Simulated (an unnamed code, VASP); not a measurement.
**Two plane-wave programs on Fe**

The input POSCAR:

```
Fe
1.0
   -2.8463203406      2.8452590309      1.2165431187
    2.8452590309     -2.8463203406      1.2165431187
    1.5191736572      1.5191736572     -1.2184869093
Fe
2
Direct
    0.9999810409      0.0000189591      1.0000000000
    0.7500189591      0.2499810409      0.5000000000
```

INCAR.step1

```
SYSTEM = Fe
PREC = Accurate
ENCUT = 520
ISMEAR = -1
SIGMA = 0.1
LREAL = .FALSE.
LASPH = .TRUE.
NELM = 100
NBANDS = 15
GGA = PE
ALGO = Normal
EDIFF = 1E-4
LWAVE = .TRUE.
LCHARG = .FALSE.
```

Contents of INCAR.step2:

```
SYSTEM = Fe
PREC = Accurate
ENCUT = 520
EDIFF = 1E-7
ISMEAR = -1
SIGMA = 0.1
LREAL = .FALSE.
LASPH = .TRUE.
NELM = 100
ALGO = Normal
ISIF = 2
LWAVE = .FALSE.
LCHARG = .TRUE.
METAGGA = R2SCAN
LMIXTAU = .TRUE.
LELF = .TRUE.
LVHAR = .TRUE.
NBANDS = 15
ISTART = 1
```

Contents of KPOINTS:

```
regular mesh
0
G
  17 17 17
  0 0 0
```

Input for the unnamed code:

```yaml
crystal:
  lattice:
    - [-2.8463203406, 2.8452590309, 1.2165431187]
    - [2.8452590309, -2.8463203406, 1.2165431187]
    - [1.5191736572, 1.5191736572, -1.2184869093]
  atoms:
    - { symbol: Fe, position: [0.9999810409, 1.89591e-05, 1.0] }
    - { symbol: Fe, position: [0.7500189591, 0.2499810409, 0.5] }
hamiltonian:
  xc: r2scan
  pseudopotentials:
    kind: paw
    paw:
      Fe: "pseudopotentials/Fe.paw"
basis:
  ecutwfc: 500
  fft_grid_basis: typed
kpoints:
  mp_grid: { grid: [17, 17, 17], shift: [0, 0, 0] }
magnetization:
  spin_polarized: false
scf:
  occupations: { method: fermi_dirac, width: 0.1 }
  lower_state_search: "off"
output:
  stress: true
```

Alike in both runs: task single point; functional r2SCAN; k mesh 17 × 17 × 17; occupations fermi-dirac, width 0.1 eV; no spin polarisation.

|  | VASP | unnamed code |
| --- | --- | --- |
| version | VASP 6.6.1 | unnamed code |
| potentials or method | VASP PAW PBE potentials, release 64 (Fe), cutoff 520 eV | plane waves (500 eV) with PAW, scalar-relativistic |
| valence electrons in the cell | 16 | 32 |

```csv
,VASP,unnamed code,unnamed code less VASP
pressure (GPa),-10.4,-10.9,-0.54
"traceless stress, the component that is largest in VASP (GPa)",0.99,0.78,-0.211
```

VASP's potentials were made for PBE, not for r2SCAN. The functional is the same, so the differences come from potentials, cutoffs and numerics. VASP's potentials hold 16 valence electrons a cell and the unnamed code's 32, so a difference there can come from the potentials and not from the codes.

Run times:

- unnamed code: 119 s of wall time on 1 thread of an Intel Xeon Platinum 8259CL (Skylake/Cascade Lake), started by `dft run input.yaml --threads 1 --pin off --max-ram 3584MiB --backend cpu --events-out ev --progress --plain --runs-dir out`.

Each time is that of a single run on a host shared with other jobs, which can slow it. A run may also have computed things that aren't shown. The unnamed code was a development build. These times show the scale of the cost.
